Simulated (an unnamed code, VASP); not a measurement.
# Two plane-wave programs on Al2BN3

File INCAR:

```
SYSTEM = Al2BN3
PREC = Accurate
ENCUT = 600
EDIFF = 1E-6
ISMEAR = 0
SIGMA = 0.1
LREAL = .FALSE.
LASPH = .TRUE.
NELM = 100
ALGO = Normal
ISIF = 3
LWAVE = .FALSE.
LCHARG = .FALSE.
GGA = PE
IBRION = 2
NSW = 90
EDIFFG = -0.04
```

File KPOINTS:

```
regular mesh
0
G
  6 6 4
  0 0 0
```

File POSCAR:

```
Al2BN3
1.0
    3.7285408700      0.0000000000      0.0000000000
    0.0000000000      3.7285408700      0.0000000000
    0.0000000000      0.0000000000      6.1509970000
Al B N
2 1 3
Direct
    0.5000000000      0.5000000000      0.2013122200
    0.5000000000      0.5000000000      0.7986877800
    0.0000000000      0.0000000000      0.0000000000
    0.5000000000      0.5000000000      0.5000000000
    0.5000000000      0.0000000000      0.5000000000
    0.0000000000      0.5000000000      0.5000000000
```

Input for the unnamed code:

```yaml
crystal:
  lattice:
    - [3.72854087, 0.0, 0.0]
    - [0.0, 3.72854087, 0.0]
    - [0.0, 0.0, 6.150997]
  atoms:
    - { symbol: Al, position: [0.5, 0.5, 0.20131222] }
    - { symbol: Al, position: [0.5, 0.5, 0.79868778] }
    - { symbol: B, position: [0.0, 0.0, 0.0] }
    - { symbol: "N", position: [0.5, 0.5, 0.5] }
    - { symbol: "N", position: [0.5, 0.0, 0.5] }
    - { symbol: "N", position: [0.0, 0.5, 0.5] }
basis:
  ecutwfc: 420
kpoints:
  mp_grid: { grid: [6, 6, 4] }
hamiltonian:
  xc: pbe
scf:
  occupations: { method: gaussian, width: 0.1 }
  lower_state_search: "off"
output:
  forces: true
  stress: true
  eigenvalues: true
relax:
  adjacent_minimum: "off"
  f_tol: 0.04
  max_steps: 70
  cell: { stress_tol: 0.4 }
```

Alike in both runs: task relaxation of cell and atoms; functional PBE; k mesh 6 × 6 × 4; occupations gaussian, width 0.1 eV; no spin polarisation.

|  | VASP | unnamed code |
| --- | --- | --- |
| version | VASP 6.6.1 | unnamed code |
| potentials or method | VASP PAW PBE potentials, release 64 (Al, B, N), cutoff 600 eV | scalar-relativistic, plane waves, PAW |
| valence electrons in the cell | 24 | 24 |

|  | VASP | unnamed code | unnamed code less VASP |
| --- | --- | --- | --- |
| gap on the k mesh at the Fermi level, each at its own relaxed structure (eV) | none | none | - |
| relaxed volume (Å³/atom) | 11.39 | 11.41 | +0.015 |
| relaxed length of the cell vector where the two differ most in proportion (Å) | 6.179 | 6.186 | +0.0069 |

A gap of «none» marks a metal or a gap that the smearing closes.

Noted on VASP's run: the volume moved by over 15 %.

Time and hardware:

- unnamed code: 23 s of wall time on 1 thread of an Arm Neoverse V1, started by `dft run input.yaml --threads 1 --pin off --max-ram 2560MiB --backend cpu --events-out ev --progress --plain --runs-dir out`.

Each time is that of a single run on a shared host, so it is rough. The unnamed code's time covers its whole relaxation, of 7 steps. The unnamed code was a development build. These times show the scale of the cost.
